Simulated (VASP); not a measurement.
Wanted: the native input for a VASP 6.6.1 run.

- Task: single point
- Functional: PBE
- Potentials or basis: VASP PAW PBE potentials, release 64 (Ni)
- Cutoff: 520 eV
- k mesh: 4 × 4 × 4
- Occupations: gaussian, width 0.1 eV
- Spin: collinear spin, ferromagnetic start
- Starting moments: [0.68, 0.68, 0.68, 0.68, 0.68, 0.68, 0.68, 0.68] μB
- Dipole correction: no
- Further INCAR settings: ALGO = Normal; EDIFF = 1e-06; NBANDS = 54

The structure of Ni lies in POSCAR:

```
Ni
1.0
    4.4682523190      0.0000000000      0.0000000000
    0.0000000000      4.4682523190      0.0000000000
    0.0000000000      0.0000000000      4.4682523190
Ni
8
Direct
    0.5000000000      0.5000000000      0.5000000000
    0.0000000000      0.0000000000      0.0000000000
    0.2500000000      0.0000000000      0.5000000000
    0.5000000000      0.2500000000      0.0000000000
    0.5000000000      0.7500000000      0.0000000000
    0.7500000000      0.0000000000      0.5000000000
    0.0000000000      0.5000000000      0.7500000000
    0.0000000000      0.5000000000      0.2500000000
```

The input as run:

INCAR

```
SYSTEM = Ni
ALGO     = Normal         ! electronic algorithm
EDIFF    = 1E-6           ! SCF threshold, eV
ENCUT    = 520            ! plane-wave cutoff, eV
GGA      = PE             ! functional
ISIF     = 2              ! what is computed and relaxed
ISMEAR   = 0              ! smearing method
ISPIN    = 2              ! spin polarisation
LASPH    = .TRUE.         ! aspherical terms in the spheres
LCHARG   = .FALSE.        ! write CHGCAR
LMAXMIX  = 4              ! l up to which the mixer works
LORBIT   = 11             ! projections on sites
LREAL    = .FALSE.        ! projectors in reciprocal space
LWAVE    = .FALSE.        ! write WAVECAR
MAGMOM   = 0.68 0.68 0.68 0.68 0.68 0.68 0.68 0.68 ! initial moments
NBANDS   = 54             ! bands
NELM     = 150            ! most SCF steps
PREC     = Accurate       ! precision mode
SIGMA    = 0.1            ! smearing width, eV
```

KPOINTS

```
k-points
0
G
  4 4 4
  0 0 0
```

Potentials or basis: VASP PAW PBE potentials, release 64 (Ni).

Launch:

```console
$ cat potpaw_PBE.64/Ni/POTCAR > POTCAR
$ mpirun -np 1 vasp_std > vasp.out
```

Results of the run:

```yaml
Pressure: 0.1 GPa
Net_moment: 4.76 μB per cell
Site_moments: Ni +0.60, +0.61 (each value once) μB
Valence_electrons_inside_the_program's_atomic_spheres: Ni 9.29
```

Run time: 53 s on 1 thread of Intel(R) Xeon(R) 6975P-C (Granite Rapids), with other jobs on the host, peak memory 0.26 GiB.
